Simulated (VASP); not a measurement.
Here is a VASP 6.6.1 calculation.

Contents of INCAR:

```
SYSTEM = Si5Ge
ALGO = Normal
EDIFF = 1E-6
ENCUT = 500
GGA = PE
GGA_COMPAT = .FALSE.
ISIF = 2
ISMEAR = 0
LASPH = .TRUE.
LCHARG = .TRUE.
LELF = .TRUE.
LREAL = .FALSE.
LVHAR = .TRUE.
LWAVE = .FALSE.
NBANDS = 26
NELM = 120
PREC = Accurate
SIGMA = 0.2
```

Contents of KPOINTS:

```
k-points
0
G
  4 4 4
  0 0 0
```

File POSCAR:

```
Si5Ge
1.0
    0.0000000000      3.6168702008      3.6168702008
    3.6168702008      0.0000000000      3.6168702008
    3.6168702008      3.6168702008      0.0000000000
Si Ge
5 1
Direct
    0.7500000000      0.7500000000      0.7500000000
    0.3750234681      0.3750234681      0.8749295957
    0.3750234681      0.8749295957      0.3750234681
    0.8749295957      0.3750234681      0.3750234681
    0.3750234681      0.3750234681      0.3750234681
    0.0000000000      0.0000000000      0.0000000000
```

Potentials or basis: VASP PAW PBE potentials, release 64 (Si, Ge_d).

Run with:

```bash
$ cat potpaw_PBE.64/Si/POTCAR potpaw_PBE.64/Ge_d/POTCAR > POTCAR
$ mpirun -np 1 vasp_std > vasp.out
```

**Question.** Estimate the largest force.

**Answer.** 0.012 eV/Å.

**Question.** Predict the pressure.

**Answer.** 0.3 GPa.

**Question.** What does it give for the band gap on the k mesh?

**Answer.** Zero (bands 17 and 18 overlap by 2.35 eV).

Forces in eV/Å, atoms in the order of the input:
```
Si   0.000  0.000  0.000
Si  -0.007 -0.007  0.007
Si  -0.007  0.007 -0.007
Si   0.007 -0.007 -0.007
Si   0.007  0.007  0.007
Ge   0.000  0.000  0.000
```

Caveat: the k points lie up to 0.38 Å⁻¹ apart, too coarse for converged energies and pressures of a metal.

Cost: the PBE single point behind this (6 atoms in its input) took 29 s (wall time) on one MPI rank of Intel Xeon 8259CL. The host was shared with other jobs.
